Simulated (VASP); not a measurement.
Wanted: the native input for a VASP 6.6.1 run.

* Task: relaxation of shape and atoms at fixed volume
* Functional: PBEsol
* Dispersion: D3(BJ)
* Potentials or basis: VASP PAW PBE potentials, release 64 (W_sv, Se)
* Cutoff: 600 eV
* k mesh: 12 × 12 × 2
* Occupations: gaussian, width 0.02 eV
* Spin: no spin polarisation
* Dipole correction: no
* Further INCAR settings: ALGO = Normal; EDIFF = 1e-06; IBRION = 2; EDIFFG = -0.01; NSW = 50; ISIF = 4

The structure of WSe2 lies in POSCAR:

```
WSe2
1.0
    3.2624425784      0.0000000000      0.0000000000
   -1.6312212892      2.8253581513      0.0000000000
    0.0000000000      0.0000000000     12.5374252239
W Se
2 4
Direct
    0.3333333333      0.6666666667      0.2500000000
    0.6666666667      0.3333333333      0.7500000000
    0.3333333333      0.6666666667      0.6145805821
    0.6666666667      0.3333333333      0.1145805821
    0.3333333333      0.6666666667      0.8854194179
    0.6666666667      0.3333333333      0.3854194179
```

The input as run:

INCAR

```
  PREC = Accurate
  ENCUT = 600
  EDIFF = 1E-6
  ISMEAR = 0
  SIGMA = 0.02
  LREAL = F
  LASPH = T
  NELM = 60
  ALGO = Normal
  ISIF = 4
  LWAVE = F
  LCHARG = F
  GGA = PS
  IVDW = 12
  IBRION = 2
  NSW = 50
  EDIFFG = -0.01
```

KPOINTS

```
Automatic mesh
0
Gamma
  12 12 2
```

Potentials or basis: VASP PAW PBE potentials, release 64 (W_sv, Se).

Launch:

```console
$ cat potpaw_PBE.64/W_sv/POTCAR potpaw_PBE.64/Se/POTCAR > POTCAR
$ mpirun -np 1 vasp_std > vasp.out
```

It gave:

```
Energy gained by relaxing  : 3.7 meV/atom
Ionic steps                : 6
Pressure after relaxing    : -1.6 GPa
Band gap on the k mesh     : 0.80 eV (least direct gap 1.63 eV)
Dispersion energy per atom : -0.462 eV
```

Caveat: the PAW data sets were made with another functional, which shifts forces and pressure a little; spin-orbit coupling is left out, which moves the levels of the heavy elements.

Run time: 17 min on 1 thread of Intel Xeon 8259CL, on a shared host, peak memory 0.37 GiB.
